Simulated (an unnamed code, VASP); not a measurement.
**Li2Zn3S in VASP and in the unnamed code**

```
Li Zn S
1.0
     4.82073    0.00000    0.00000
    -2.41037    4.17488    0.00000
     0.00000    0.00000    5.46284
Li Zn S
2 3 1
Direct
  0.33333 0.66667 0.00000
  0.66667 0.33333 0.00000
  0.50000 0.00000 0.50000
  0.50000 0.50000 0.50000
  0.00000 0.50000 0.50000
  0.00000 0.00000 0.00000
```

Change from the starting cell: species swapped into the LaAl2Ag3 type (P6/mmm, No. 191).

Alike in both runs: functional PBE; k mesh 12 × 12 × 8; occupations gaussian, width 0.1 eV; no spin polarisation.

The unnamed code relaxed the structure, and its values are those at the end. VASP's run is a single point on that final structure, the one shown.

|  | VASP | unnamed code |
| --- | --- | --- |
| version | VASP 6.6.1 | unnamed code |
| potentials or method | VASP PAW PBE potentials, release 64 (Li_sv, Zn, S) | scalar-relativistic, plane waves, PAW |
| plane-wave cutoff (eV) | 750 | 420 |
| valence electrons in the cell | 48 | 48 |

```csv
,VASP,unnamed code,unnamed code less VASP
gap on the k mesh at the Fermi level (eV),none,none,-
pressure (GPa),0.1,0.0,-0.10
```

A gap of «none» marks a metal or a gap that the smearing closes.

How long it took:

|  | VASP | unnamed code |
| --- | --- | --- |
| wall time | not given | 94 s |
| run on | 1 core | 1 thread |
| processor | Intel Xeon 6975P-C (Granite Rapids) | Arm Neoverse V2 |
| launch command | `mpirun -np 1 vasp_std > vasp.out` | `dft run input.yaml --threads 1 --pin off --max-ram 2048MiB --backend cpu --events-out ev --progress --plain --runs-dir out` |

Each time is that of a single run on a host shared with other jobs, which can slow it. The unnamed code's time covers its whole relaxation, of 5 steps. The unnamed code was a development build. These times show the scale of the cost.
